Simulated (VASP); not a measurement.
Here is a VASP 6.6.1 calculation.

File INCAR:

```
PREC     = Accurate       # precision mode
ENCUT    = 600            # plane-wave cutoff, eV
EDIFF    = 1E-6           # SCF threshold, eV
ISMEAR   = 0              # smearing method
SIGMA    = 0.05           # smearing width, eV
LREAL    = F              # projectors in reciprocal space
LASPH    = T              # aspherical terms in the spheres
NELM     = 120            # most SCF steps
ALGO     = Normal         # electronic algorithm
ISIF     = 2              # what is computed and relaxed
LWAVE    = F              # write WAVECAR
LCHARG   = T              # write CHGCAR
LELF     = T              # ELF
LVHAR    = T            
NBANDS   = 11             # bands
GGA_COMPAT= F
```

Contents of KPOINTS:

```
Automatic mesh
0
Gamma
  12 12 12
```

The input POSCAR:

```
C
1.0
    1.2280263465      0.7090013417      3.1796602974
   -1.2280263465      0.7090013417      3.1796602974
    0.0000000000     -1.4180026834      3.1796602974
C
2
Direct
    0.1640000000      0.1640000000      0.1640000000
    0.8360000000      0.8360000000      0.8360000000
```

Potentials or basis: VASP PAW LDA potentials, release 64 (C).

Run with:

```bash
$ cat potpaw_LDA.64/C/POTCAR > POTCAR
$ mpirun -np 1 vasp_std > vasp.out
```

Question: Predict the largest force.

Answer: 0.821 eV/Å.

Question: Predict the pressure.

Answer: -3.4 GPa.

Forces in eV/Å, atoms in the order of the input:
```
C    0.000  0.000  0.821
C    0.000  0.000 -0.821
```

Caveat: the cell differs from its parent crystal (strain +0.000 along x and y, -0.050 along z); the stress differs along the axes, from -5 to 1 GPa.

Timing: the LDA single point behind this (2 atoms in its input) took 48 s of wall time on one MPI rank of Intel Xeon (Emerald Rapids). The host was shared, so the time is rough.
